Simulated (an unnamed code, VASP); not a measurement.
## ZnCu: VASP beside the unnamed code

```xyz
2
Lattice="3.0170 0.4214 0.4214 0.4214 3.0170 0.4214 0.4214 0.4214 3.0170" Properties=species:S:1:pos:R:3 pbc="T T T"
Zn    1.9298    1.9298    1.9298
Cu    0.0000    0.0000    0.0000
```

Alike in both runs: task single point; functional PBE; k mesh 16 × 16 × 16; occupations gaussian, width 0.15 eV; no spin polarisation.

```csv
,VASP,unnamed code
version,VASP 6.6.1,unnamed code
potentials or method,"VASP PAW PBE potentials, release 64 (Zn, Cu)","scalar-relativistic, plane waves, PAW"
plane-wave cutoff (eV),520,520
valence electrons in the cell,23,31
```

```tsv
	VASP	unnamed code	unnamed code less VASP
gap on the k mesh at the Fermi level (eV)	none	none	-
pressure (GPa)	13.2	12.6	-0.68
traceless stress, the component that is largest in VASP (GPa)	-6.48	-6.43	+0.048
```

A gap of «none» marks a metal or a gap that the smearing closes. VASP's potentials hold 23 valence electrons a cell and the unnamed code's 31, so a difference there can come from the potentials and not from the codes.

Time and hardware:

- unnamed code: 17 s of wall time on 1 thread of an Arm Neoverse V1, started by `dft run input.yaml --threads 1 --pin off --max-ram 2048MiB --backend cpu --events-out ev --progress --plain --runs-dir out`.

Each time is that of a single run on a host shared with other jobs, which can slow it. A run may also have computed things that aren't shown. The unnamed code was a development build. These times show the scale of the cost.
